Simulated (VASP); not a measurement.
Input of a VASP 6.6.1 run:

File INCAR:

```
PREC     = Accurate       # precision mode
ENCUT    = 500            # plane-wave cutoff, eV
EDIFF    = 1E-6           # SCF threshold, eV
ISMEAR   = 0              # smearing method
SIGMA    = 0.1            # smearing width, eV
LREAL    = F              # projectors in reciprocal space
LASPH    = T              # aspherical terms in the spheres
NELM     = 120            # most SCF steps
ALGO     = Normal         # electronic algorithm
ISIF     = 2              # what is computed and relaxed
LWAVE    = F              # write WAVECAR
LCHARG   = T              # write CHGCAR
GGA      = PE             # functional
LELF     = T              # ELF
LVHAR    = T            
NBANDS   = 31             # bands
GGA_COMPAT= F
```

Contents of KPOINTS:

```
regular mesh
0
Gamma
  4 4 4
```

POSCAR

```
Si5PdW
1.0
    4.3221756914      0.0000000000      0.0000000000
    0.0000000000      4.3221756914      0.0000000000
    0.0000000000      0.0000000000      5.9189413029
Si Pd W
5 1 1
Direct
    0.0000000000      0.5000000000      0.7243859818
    0.5000000000      0.0000000000      0.7243859818
    0.0000000000      0.5000000000      0.2756140182
    0.5000000000      0.0000000000      0.2756140182
    0.5000000000      0.5000000000      0.0000000000
    0.0000000000      0.0000000000      0.0000000000
    0.0000000000      0.0000000000      0.5000000000
```

Potentials or basis: VASP PAW PBE potentials, release 64 (Si, Pd, W_sv).

Run with:

```console
$ cat potpaw_PBE.64/Si/POTCAR potpaw_PBE.64/Pd/POTCAR potpaw_PBE.64/W_sv/POTCAR > POTCAR
$ mpirun -np 1 vasp_std > vasp.out
```

(1) Estimate the band gap on the k mesh.

(2) Predict the pressure.

Results:

(1) zero (bands 22 and 23 overlap by 1.17 eV).

(2) 0.0 GPa.

Caveat: the k points lie up to 0.36 Å⁻¹ apart, too coarse for converged energies and pressures of a metal; spin-orbit coupling is left out, which moves the levels of the heavy elements.

Cost: the PBE single point behind this (7 atoms in its input) took 58 s of wall time on one MPI rank of Intel Xeon 8481C. The host was shared, so the time is rough.
